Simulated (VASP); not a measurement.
# Pt (Fm-3m) in VASP: single point with PBEsol+D3(BJ)

Aim: the single point of Pt with PBEsol+D3(BJ).

Everything below comes from runs of VASP 6.6.1. Logs are shortened: lines on timing, memory, paths and dates and some standing lists are left out, and cuts for length are marked.

## Step 1: The cell of the first run

The structure is cubic, space group Fm-3m (No. 225). Conventional cell: a = 3.879 Å, b = 3.879 Å, c = 3.879 Å, α = 90.00°, β = 90.00°, γ = 90.00°. Pt (site symmetry m-3m) has 12 Pt at 2.74 Å within 3.6 Å.

## Step 2: Single point, PBEsol+D3(BJ)

The input, INCAR:

```
SYSTEM = Pt
  ALGO = Normal
  EDIFF = 1E-6
  ENCUT = 500
  GGA = PS
  GGA_COMPAT = .FALSE.
  ISIF = 2
  ISMEAR = 0
  IVDW = 12
  LASPH = .TRUE.
  LCHARG = .TRUE.
  LELF = .TRUE.
  LREAL = .FALSE.
  LVHAR = .TRUE.
  LWAVE = .FALSE.
  NBANDS = 11
  NELM = 120
  PREC = Accurate
  SIGMA = 0.1
```

The input, KPOINTS:

```
k-points
0
G
  8 8 8
  0 0 0
```

The input, POSCAR:

```
Pt
1.0
    0.0000000000      1.9396263480      1.9396263480
    1.9396263480      0.0000000000      1.9396263480
    1.9396263480      1.9396263480      0.0000000000
Pt
1
Direct
    0.0000000000      0.0000000000      0.0000000000
```

Potentials or basis: VASP PAW PBE potentials, release 64 (Pt).

The run is started by

```sh
> cat potpaw_PBE.64/Pt/POTCAR > POTCAR
> mpirun -np 1 vasp_std > vasp.out
```

OUTCAR:

```text
SYSTEM = Pt
   EDIFF = 1E-6
   ENCUT = 500
   GGA = PS
   ISIF = 2
   ISMEAR = 0
   IVDW = 12
   LASPH = .TRUE.
   LREAL = .FALSE.
   NELM = 120
   PREC = Accurate
 IVDW          = 12

 ion  position               nearest neighbor table
   1  0.000  0.000  0.000-

  LATTYP: Found a face centered cubic cell.
 ALAT       =     3.8792526960

  Lattice vectors:

 A1 = (   0.0000000000,   1.9396263480,   1.9396263480)
 A2 = (   1.9396263480,   0.0000000000,   1.9396263480)
 A3 = (   1.9396263480,   1.9396263480,   0.0000000000)

Analysis of symmetry for initial positions (statically):
=====================================================================
 Subroutine PRICEL returns:
 Original cell was already a primitive cell.

 Routine SETGRP: Setting up the symmetry group for a
 face centered cubic supercell.

 Subroutine GETGRP returns: Found 48 space group operations
 (whereof 48 operations were pure point group operations)
 out of a pool of 48 trial point group operations.

The static configuration has the point symmetry O_h .

Analysis of symmetry for dynamics (positions and initial velocities):
=====================================================================
 Subroutine PRICEL returns:
 Original cell was already a primitive cell.

 Routine SETGRP: Setting up the symmetry group for a
 face centered cubic supercell.

 Subroutine GETGRP returns: Found 48 space group operations
 (whereof 48 operations were pure point group operations)
 out of a pool of 48 trial point group operations.

The dynamic configuration has the point symmetry O_h .

 Subroutine INISYM returns: Found 48 space group operations
 (whereof 48 operations are pure point group operations),
 and found     1 'primitive' translations

----------------------------------------------------------------------------------------

                                     Primitive cell

  volume of cell :      14.5943

  direct lattice vectors                    reciprocal lattice vectors
     0.000000000  1.939626348  1.939626348    -0.257781609  0.257781609  0.257781609
     1.939626348  0.000000000  1.939626348     0.257781609 -0.257781609  0.257781609
     1.939626348  1.939626348  0.000000000     0.257781609  0.257781609 -0.257781609

  length of vectors
     2.743045887  2.743045887  2.743045887     0.446490843  0.446490843  0.446490843

  position of ions in fractional coordinates (direct lattice)
     0.000000000  0.000000000  0.000000000

  ion indices of the primitive-cell ions
   primitive index   ion index
                 1           1

----------------------------------------------------------------------------------------

[... 80 lines left out ...]
   NELECT =      10.0000    total number of electrons
   NUPDOWN=      -1.0000    fix difference up-down
   EMIN   =  10.00;   EMAX   =-10.00  energy-range for DOS
   EFERMI =   0.00;   METHOD = LEGACY
   ISMEAR =     0;   SIGMA  =   0.10  broadening in eV -4-tet -1-fermi 0-gaus
   EFERMI_NEDOS =   21; number of points for ismear=-14 and -15
   IALGO  =     38    algorithm
   IMIX   =      4    mixing-type and parameters
     AMIX     =   0.40;   BMIX     =  1.00
     AMIX_MAG =   1.60;   BMIX_MAG =  1.00
  volume/ion in A,a.u.               =      14.59        98.49
  Fermi-wavevector in a.u.,A,eV,Ry     =   1.443267  2.727380 28.341213  2.083020
  Thomas-Fermi vector in A             =   2.561694
   LORBIT       =      0    0 simple, 1 ext, 2 COOP (PROOUT), +10 PAW based schemes
   GGA     = PS    functional components
   LHFCALC =     F    Hartree Fock is set to
   AEXX    =    0.0000 exact exchange contribution
   IVDW    =    12    specifies the selected vdW correction
   LEPSILON=     F    determine dielectric tensor
   LRPA    =     F    only Hartree local field effects (RPA)
 non-spin polarized calculation
 Gauss-broadening in eV      SIGMA  =   0.10
  energy-cutoff  :      500.00
  volume of cell :       14.59
 maximum number of plane-waves:       388
   NGX =  9   NGY =  9   NGZ =  9

 number of electron      10.0000000 magnetization

 Free energy of the ion-electron system (eV)
  ---------------------------------------------------
  ext. energy  EPLUGINS =         0.00000000
  ---------------------------------------------------
  free energy    TOTEN  =        -6.94665965 eV

  energy without entropy =       -6.93833899  energy(sigma->0) =       -6.94249932

 E-fermi :  11.6779     XC(G=0): -13.8285

 val. band max:       11.6740853983   @ k =  -0.2500   0.1250   0.0000
 cond. band min:      11.7280702456   @ k =   0.3750   0.2500   0.1250
 fundamental gap:      0.0539848473
 Fermi energy:        11.6778543035

 k-point     1 :       0.0000    0.0000    0.0000
  band No.  band energies     occupation
      1       1.0688      2.00000
      2       7.7025      2.00000
      3       7.7025      2.00000
      4       7.7025      2.00000
      5       9.9961      2.00000
      6       9.9961      2.00000
      7      26.2713      0.00000
      8      31.4140      0.00000
      9      31.4140      0.00000
     10      31.4140      0.00000
     11      36.8417      0.00000
[... 309 lines left out ...]
 k-point    24 :      -0.3750    0.2500    0.1250
  band No.  band energies     occupation
      1       5.3367      2.00000
      2       6.6102      2.00000
      3       8.0460      2.00000
      4       8.8639      2.00000
      5      11.5090      1.98306
      6      16.2071      0.00000
      7      17.4047      0.00000
      8      26.7346      0.00000
      9      26.9726      0.00000
     10      31.0612      0.00000
     11      38.2862      0.00000

 [... further k-points ...]

------------------------ aborting loop because EDIFF is reached ----------------------------------------

 Edisp (eV)   -0.77411

 E8    (eV) :    -0.5293

  FORCE on cell =-STRESS in cart. coord.  units (eV):
  Direction    XX          YY          ZZ          XY          YZ          ZX
  --------------------------------------------------------------------------------------
  -------------------------------------------------------------------------------------
  Total      -0.02998    -0.02998    -0.02998     0.00000    -0.00000     0.00000
  in kB      -3.29070    -3.29070    -3.29070     0.00000    -0.00000     0.00000
  external pressure =       -3.29 kB  Pullay stress =        0.00 kB

 VOLUME and BASIS-vectors are now :
 -----------------------------------------------------------------------------
  energy-cutoff  :      500.00
  volume of cell :       14.59
      direct lattice vectors                 reciprocal lattice vectors
     0.000000000  1.939626348  1.939626348    -0.257781609  0.257781609  0.257781609
     1.939626348  0.000000000  1.939626348     0.257781609 -0.257781609  0.257781609
     1.939626348  1.939626348  0.000000000     0.257781609  0.257781609 -0.257781609

 POSITION                                       TOTAL-FORCE (eV/Angst)
 -----------------------------------------------------------------------------------
      0.00000      0.00000      0.00000         0.000000      0.000000      0.000000
 -----------------------------------------------------------------------------------
    total drift:                                0.000000      0.000000      0.000000

  FREE ENERGIE OF THE ION-ELECTRON SYSTEM (eV)
  ---------------------------------------------------
  free  energy   TOTEN  =        -7.7207693007 eV

  energy  without entropy=       -7.7124486328  energy(sigma->0) =       -7.71660897
```

OSZICAR:

```text
N       E                     dE             d eps       ncg     rms          rms(c)
DAV:   1     0.362264220761E+02    0.36226E+02   -0.52545E+03   662   0.818E+02
DAV:   2    -0.687203677422E+01   -0.43098E+02   -0.41628E+02   728   0.171E+02
DAV:   3    -0.740997968131E+01   -0.53794E+00   -0.53636E+00   740   0.182E+01
DAV:   4    -0.741213359490E+01   -0.21539E-02   -0.21538E-02   748   0.135E+00
DAV:   5    -0.741215060587E+01   -0.17011E-04   -0.17011E-04   746   0.107E-01    0.146E+01
DAV:   6    -0.700585218375E+01    0.40630E+00   -0.84571E-01   695   0.748E+00    0.744E+00
DAV:   7    -0.695142958032E+01    0.54423E-01   -0.18832E-01   743   0.343E+00    0.253E+00
DAV:   8    -0.694702222916E+01    0.44074E-02   -0.76700E-03   704   0.809E-01    0.759E-01
DAV:   9    -0.694665486518E+01    0.36736E-03   -0.20116E-04   722   0.134E-01    0.398E-02
DAV:  10    -0.694665936839E+01   -0.45032E-05   -0.39128E-06   780   0.144E-02    0.668E-03
DAV:  11    -0.694665965349E+01   -0.28510E-06   -0.56323E-08   412   0.206E-03
   1 F= -.77207693E+01 E0= -.77166090E+01  d E =-.832067E-02
```

It used 4.1 s of CPU time on 1 thread of Intel Xeon 8481C, with other jobs on the host.

Results:

| Item | Value |
| --- | --- |
| Free energy | -7.7208 eV |
| Pressure | -0.3 GPa |
| Band gap on the k mesh | zero (bands 5 and 6 overlap by 2.35 eV) |
| Dispersion energy per atom | -0.774 eV |

Levels at points of the mesh, in eV from the Fermi level:
| k point | band 3 | band 4 | band 5 | band 6 | band 7 | band 8 |
| --- | --- | --- | --- | --- | --- | --- |
| (0.00, 0.00, 0.00) | -3.98 | -3.98 | -1.68 | -1.68 | 14.59 | 19.74 |
| (0.50, 0.00, 0.00) | -4.04 | -0.62 | 0.08 | 0.08 | 6.10 | 14.16 |
| (0.50, 0.50, 0.00) | 0.06 | 0.56 | 0.56 | 1.71 | 9.24 | 11.50 |

Caveat: the PAW data sets were made with another functional, which shifts forces and pressure a little; spin-orbit coupling is left out, which moves the levels of the heavy elements.

The gap in the log of VASP goes by the Fermi energy; the results here count the filled bands.